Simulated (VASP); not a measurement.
Input of a VASP 6.6.1 run:

File INCAR:

```
PREC = Accurate
ENCUT = 600
EDIFF = 1E-6
ISMEAR = -1
SIGMA = 0.05
LREAL = False
LASPH = True
NELM = 80
ALGO = Normal
ISIF = 3
LWAVE = False
LCHARG = False
GGA = PE
IBRION = 2
NSW = 60
EDIFFG = -0.005
```

KPOINTS

```
Automatic mesh
0
Gamma
  16 16 16
```

POSCAR

```
Hg
1.0
   -1.9475973037      1.9475973037      1.9475973037
    1.9475973037     -1.9475973037      1.9475973037
    1.9475973037      1.9475973037     -1.9475973037
Hg
1
Direct
    0.0000000000      0.0000000000      0.0000000000
```

Potentials or basis: VASP PAW PBE potentials, release 64 (Hg).

Run with:

```sh
$ cat potpaw_PBE.64/Hg/POTCAR > POTCAR
$ mpirun -np 1 vasp_std > vasp.out
```

Question: Predict the relaxed volume.

Answer: 30.03 Å³/atom.

Question: What does it give for the band gap on the k mesh?

Answer: Zero (bands 6 and 7 overlap by 2.06 eV).

Final structure:
```
Hg
1.0
    -1.95817    1.95817    1.95817
     1.95817   -1.95817    1.95817
     1.95817    1.95817   -1.95817
Hg
1
Direct
  0.00000 0.00000 0.00000
```

Caveat: spin-orbit coupling is left out, which moves the levels of the heavy elements.

The PBE cell relaxation behind this took 1.9 min (wall time) on one MPI rank of Intel Xeon Platinum 8275CL (Skylake/Cascade Lake). The host was shared with other jobs.
